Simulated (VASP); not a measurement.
# Y7Si16 (a cell with a defect) in VASP: single point with PBE

Aim: the single point of Y7Si16 (a cell with a defect) with PBE.

Everything below comes from runs of VASP 6.6.1. Logs are shortened: lines on timing, memory, paths and dates and some standing lists are left out, and cuts for length are marked.

**1. The cell of the first run**

The cell holds a defect, 23 atoms: a = 7.663 Å, b = 7.663 Å, c = 8.283 Å, α = 90.00°, β = 90.00°, γ = 120.00°.

**2. Single point, PBE**

INCAR reads:

```
SYSTEM = Y7Si16
PREC = Accurate
ENCUT = 400
EDIFF = 1E-6
ISMEAR = 0
SIGMA = 0.1
LREAL = .FALSE.
LASPH = .TRUE.
NELM = 120
ALGO = Normal
ISIF = 2
LWAVE = .FALSE.
LCHARG = .FALSE.
GGA = PE
NBANDS = 88
GGA_COMPAT = .FALSE.
```

KPOINTS reads:

```
Automatic mesh
0
G
  2 2 2
  0 0 0
```

POSCAR reads:

```
Y7Si16
1.0
    7.6626840000      0.0000000000      0.0000000000
   -3.8313420000      6.6360840000      0.0000000000
    0.0000000000      0.0000000000      8.2829020000
Y Si
7 16
Direct
   -0.0001513996      0.0002403526      0.0009681389
   -0.0001256806      0.5003622618      0.0009712779
   -0.0001226972      0.5002860121      0.5009124821
    0.4998788042      0.0002334208      0.0009826266
   -0.0001153447      0.0002837517      0.5009420611
    0.4999346436      0.5003539738      0.0008371462
    0.4998912691      0.5002792309      0.5008113099
    0.1663510266      0.3334840246      0.2410292914
    0.3340292993      0.1662477449      0.2573288927
    0.1666088979      0.3337236238      0.7610413597
    0.3339659337      0.1661755638      0.7441035763
    0.1683250699      0.8344921493      0.2574912754
    0.3339710462      0.6683831911      0.2573350500
    0.1680833787      0.8344229820      0.7451484999
    0.3340459020      0.6686346948      0.7438953159
    0.6657840179      0.3321800930      0.2571067483
    0.8314355096      0.1660959988      0.2577466207
    0.6657029762      0.3319365758      0.7447832897
    0.8316966904      0.1661775228      0.7442564212
    0.6657371990      0.8343566778      0.2571512979
    0.8334071329      0.6671157267      0.2412026606
    0.6657918559      0.8344284069      0.7449026923
    0.8331530555      0.6668743193      0.7602398290
```

Potentials or basis: VASP PAW PBE potentials, release 64 (Y_sv, Si).

Run with:

```sh
> cat potpaw_PBE.64/Y_sv/POTCAR potpaw_PBE.64/Si/POTCAR > POTCAR
> mpirun -np 1 vasp_std > vasp.out
```

OUTCAR:

```text
SYSTEM = Y7Si16
   PREC = Accurate
   ENCUT = 400
   EDIFF = 1E-6
   ISMEAR = 0
   LREAL = .FALSE.
   LASPH = .TRUE.
   NELM = 120
   ISIF = 2
   GGA = PE

 ion  position               nearest neighbor table
   1  1.000  0.000  0.001-   8 2.97  21 2.97  10 2.97  23 2.98  14 3.07  22 3.07  20 3.07   9 3.07
                            12 3.07  19 3.07  11 3.07  17 3.07   2 3.83   6 3.83   4 3.83   4 3.83
   2  1.000  0.500  0.001-  10 2.97   8 2.97  21 2.97  23 2.98  14 3.07  16 3.07  18 3.07  13 3.07
                            12 3.07  19 3.07  17 3.07  15 3.07   1 3.83   6 3.83   4 3.83   4 3.83
   3  1.000  0.500  0.501-  15 2.99  17 3.00  19 3.00  12 3.00  13 3.00  16 3.00  18 3.00  14 3.00
                            23 3.08  21 3.09   8 3.09  10 3.09   7 3.83   5 3.83   5 3.83   7 3.83
   4  0.500  0.000  0.001-  14 3.06  22 3.06  20 3.06  18 3.06  16 3.06  12 3.06  13 3.06   9 3.06
                            17 3.06  19 3.06  15 3.06  11 3.06   6 3.83   2 3.83   1 3.83   1 3.83
   5  1.000  0.000  0.501-  11 3.00  19 3.00  17 3.00  12 3.00   9 3.00  20 3.00  22 3.00  14 3.00
                            23 3.08  21 3.08   8 3.09  10 3.09   3 3.83   7 3.83   7 3.83   3 3.83
   6  0.500  0.500  0.001-  10 2.97   8 2.98  21 2.98  23 2.98  22 3.07  18 3.07  16 3.07  20 3.07
                            13 3.07   9 3.07  11 3.07  15 3.07   1 3.83   4 3.83   2 3.83   2 3.83
   7  0.500  0.500  0.501-  15 3.00  11 3.00  13 3.00   9 3.00  16 3.00  20 3.00  18 3.00  22 3.00
                            23 3.08  21 3.09   8 3.09  10 3.09   3 3.83   5 3.83   5 3.83   3 3.83
   8  0.166  0.333  0.241-  13 2.23   9 2.23  17 2.23   1 2.97   2 2.97   6 2.98   5 3.09   3 3.09
                             7 3.09
   9  0.334  0.166  0.257-  16 2.20  12 2.20   8 2.23   7 3.00   5 3.00   4 3.06   1 3.07   6 3.07
[... 27 lines left out ...]
  23  0.833  0.667  0.760-  14 2.23  22 2.23  18 2.23   6 2.98   2 2.98   1 2.98   3 3.08   5 3.08
                             7 3.08

  LATTYP: Found a hexagonal cell.
 ALAT       =     7.6626840000
 C/A-ratio  =     1.0809400466

  Lattice vectors:

 A1 = (   7.6626840000,   0.0000000000,   0.0000000000)
 A2 = (  -3.8313420000,   6.6360840000,   0.0000000000)
 A3 = (   0.0000000000,   0.0000000000,   8.2829020000)

Analysis of symmetry for initial positions (statically):
=====================================================================
 Subroutine PRICEL returns:
 Original cell was already a primitive cell.

 Routine SETGRP: Setting up the symmetry group for a
 hexagonal supercell.

 Subroutine GETGRP returns: Found  1 space group operations
 (whereof  1 operations were pure point group operations)
 out of a pool of 24 trial point group operations.

The static configuration has the point symmetry C_1 .

Analysis of symmetry for dynamics (positions and initial velocities):
=====================================================================
 Subroutine PRICEL returns:
[... 148 lines left out ...]
   EFERMI =   0.00;   METHOD = LEGACY
   ISMEAR =     0;   SIGMA  =   0.10  broadening in eV -4-tet -1-fermi 0-gaus
   EFERMI_NEDOS =   21; number of points for ismear=-14 and -15
   IALGO  =     38    algorithm
   IMIX   =      4    mixing-type and parameters
     AMIX     =   0.40;   BMIX     =  1.00
     AMIX_MAG =   1.60;   BMIX_MAG =  1.00
  volume/ion in A,a.u.               =      18.31       123.58
  Fermi-wavevector in a.u.,A,eV,Ry     =   1.136727  2.148102 17.580738  1.292148
  Thomas-Fermi vector in A             =   2.273432
   LORBIT       =      0    0 simple, 1 ext, 2 COOP (PROOUT), +10 PAW based schemes
   GGA     = PE    functional components
   LHFCALC =     F    Hartree Fock is set to
   AEXX    =    0.0000 exact exchange contribution
   IVDW    =     0    specifies the selected vdW correction
   LEPSILON=     F    determine dielectric tensor
   LRPA    =     F    only Hartree local field effects (RPA)
 non-spin polarized calculation
 Gauss-broadening in eV      SIGMA  =   0.10
  energy-cutoff  :      400.00
  volume of cell :      421.19
 maximum number of plane-waves:      7731
 NGX is ok and might be reduce to    50
   NGX = 25   NGY = 25   NGZ = 27

 number of electron     141.0000007 magnetization

 Free energy of the ion-electron system (eV)
  ---------------------------------------------------
  ext. energy  EPLUGINS =         0.00000000
  ---------------------------------------------------
  free energy    TOTEN  =      -140.26925805 eV

  energy without entropy =     -140.23732696  energy(sigma->0) =     -140.25329251

 E-fermi :   7.5416     XC(G=0): -10.5675

 val. band max:        7.4168035107   @ k =   0.0000   0.5000   0.0000
 cond. band min:       7.5720472926   @ k =   0.5000   0.5000   0.0000
 fundamental gap:      0.1552437819
 Fermi energy:         7.5416455490

 k-point     1 :       0.0000    0.0000    0.0000
  band No.  band energies     occupation
      1     -35.2600      2.00000
      2     -35.2062      2.00000
      3     -35.1906      2.00000
      4     -35.1905      2.00000
      5     -35.1274      2.00000
      6     -35.1122      2.00000
[... 669 lines left out ...]
     81       9.4809      0.00000
     82       9.4954      0.00000
 [bands above 82 left out]

------------------------ aborting loop because EDIFF is reached ----------------------------------------

  FORCE on cell =-STRESS in cart. coord.  units (eV):
  Direction    XX          YY          ZZ          XY          YZ          ZX
  --------------------------------------------------------------------------------------
  -------------------------------------------------------------------------------------
  Total       44.5579157     44.5538519     -1.7779651     -0.0089056      0.0010686      0.0002025
  in kB      169.4962663    169.4808080     -6.7632977     -0.0338766      0.0040649      0.0007704
  external PRESSURE =     110.7379256 kB  Pullay stress =       0.0000000 kB

 VOLUME and BASIS-vectors are now :
 -----------------------------------------------------------------------------
  energy-cutoff  :      400.00
  volume of cell :      421.19
      direct lattice vectors                 reciprocal lattice vectors
     7.662684000  0.000000000  0.000000000     0.130502576  0.075345641  0.000000000
    -3.831342000  6.636084000  0.000000000     0.000000000  0.150691281  0.000000000
     0.000000000  0.000000000  8.282902000     0.000000000  0.000000000  0.120730633

 POSITION                                       TOTAL-FORCE (eV/Angst)
 -----------------------------------------------------------------------------------
      7.66060      0.00160      0.00802        -0.000150      0.001264     -0.000169
      5.74466      3.32045      0.00804         0.000648     -0.002766     -0.001886
      5.74498      3.31994      4.14901        -0.001845      0.001685      0.001899
      3.82952      0.00155      0.00814        -0.001021      0.003136     -0.001905
      7.66071      0.00188      4.14925         0.000661     -0.001362      0.001377
      1.91381      3.32039      0.00693         0.000284     -0.001819      0.000120
[... 15 lines left out ...]
      1.90477      5.53734      6.16996        -0.000533     -0.000247     -0.000067
      3.82916      4.42543      6.29699         0.000261     -0.001288     -0.000113
 -----------------------------------------------------------------------------------
    total drift:                                0.000056     -0.000053      0.000019

  FREE ENERGIE OF THE ION-ELECTRON SYSTEM (eV)
  ---------------------------------------------------
  free  energy   TOTEN  =      -140.2692580509 eV

  energy  without entropy=     -140.2373269643  energy(sigma->0) =     -140.25329251
```

stdout:

```text
POSCAR found type information on POSCAR Y Si
 POSCAR found :  2 types and      23 ions
 scaLAPACK will be used
 -----------------------------------------------------------------------------
|                                                                             |
|                                                                             |
|     You have a (more or less) 'large supercell' and for larger cells it     |
|     might be more efficient to use real-space projection operators.         |
|     Therefore, try LREAL= Auto in the INCAR file.                           |
|     Mind: For very accurate calculation, you might also keep the            |
|     reciprocal projection scheme (i.e. LREAL=.FALSE.).                      |
|                                                                             |
 -----------------------------------------------------------------------------

 LDA part: xc-table for (Slater+PW92), standard interpolation
 POSCAR, INCAR and KPOINTS ok, starting setup
 FFT: planning ... GRIDC
 FFT: planning ... GRID_SOFT
 FFT: planning ... GRID
 WAVECAR not read
 entering main loop
```

Run time: 8 min. Hardware: 1 thread of AMD EPYC 7R13 (Zen 3), shared host; peak memory 0.39 GiB.

What came out:

```
Free energy            : -140.2693 eV
Pressure               : 11.1 GPa
Largest force          : 0.004 eV/Å
Band gap on the k mesh : zero (an odd number of electrons rules out a gap without spin polarisation)
```

Forces on the atoms (eV/Å):
```
Y    0.000  0.001  0.000
Y    0.001 -0.003 -0.002
Y   -0.002  0.002  0.002
Y   -0.001  0.003 -0.002
Y    0.001 -0.001  0.001
Y    0.000 -0.002  0.000
Y    0.001  0.001  0.002
Si   0.000  0.000  0.001
Si  -0.001 -0.001  0.002
Si   0.000  0.000  0.001
Si   0.000  0.000 -0.002
Si  -0.001  0.000 -0.002
Si   0.000  0.002  0.001
Si   0.000 -0.001 -0.002
Si   0.000 -0.001  0.000
Si   0.000  0.002  0.000
Si   0.003  0.000 -0.002
Si   0.001  0.002  0.002
Si   0.000  0.001 -0.002
Si   0.000 -0.001  0.001
Si   0.000 -0.003  0.001
Si  -0.001  0.000  0.000
Si   0.000 -0.001  0.000
```

Levels at points of the mesh, in eV from the Fermi level:
| k point | band 68 | band 69 | band 70 | band 71 | band 72 | band 73 | band 74 | band 75 |
| --- | --- | --- | --- | --- | --- | --- | --- | --- |
| (0.00, 0.00, 0.00) | -0.63 | -0.63 | -0.27 | -0.27 | -0.27 | 0.18 | 0.32 | 0.41 |
| (0.50, 0.00, 0.00) | -0.85 | -0.37 | -0.16 | -0.12 | 0.03 | 0.29 | 0.59 | 0.67 |
| (0.00, 0.50, 0.00) | -0.85 | -0.37 | -0.16 | -0.12 | 0.03 | 0.29 | 0.59 | 0.67 |
| (0.50, 0.50, 0.00) | -0.85 | -0.37 | -0.16 | -0.12 | 0.03 | 0.29 | 0.59 | 0.67 |
| (0.00, 0.00, 0.50) | -1.18 | -1.11 | -1.11 | -1.06 | -0.88 | -0.21 | -0.21 | 0.14 |
| (0.50, 0.00, 0.50) | -0.89 | 0.13 | 0.19 | 0.24 | 0.49 | 0.87 | 0.90 | 0.91 |
| (0.00, 0.50, 0.50) | -0.89 | 0.13 | 0.19 | 0.24 | 0.49 | 0.87 | 0.90 | 0.91 |
| (0.50, 0.50, 0.50) | -0.89 | 0.13 | 0.19 | 0.24 | 0.49 | 0.87 | 0.90 | 0.91 |

Caveat: the k points lie up to 0.47 Å⁻¹ apart, too coarse for converged energies and pressures of a metal; an odd number of electrons without spin polarisation forces a metal; a magnetic or distorted state may lie lower.

The gap in the log of VASP goes by the Fermi energy; the results here count the filled bands.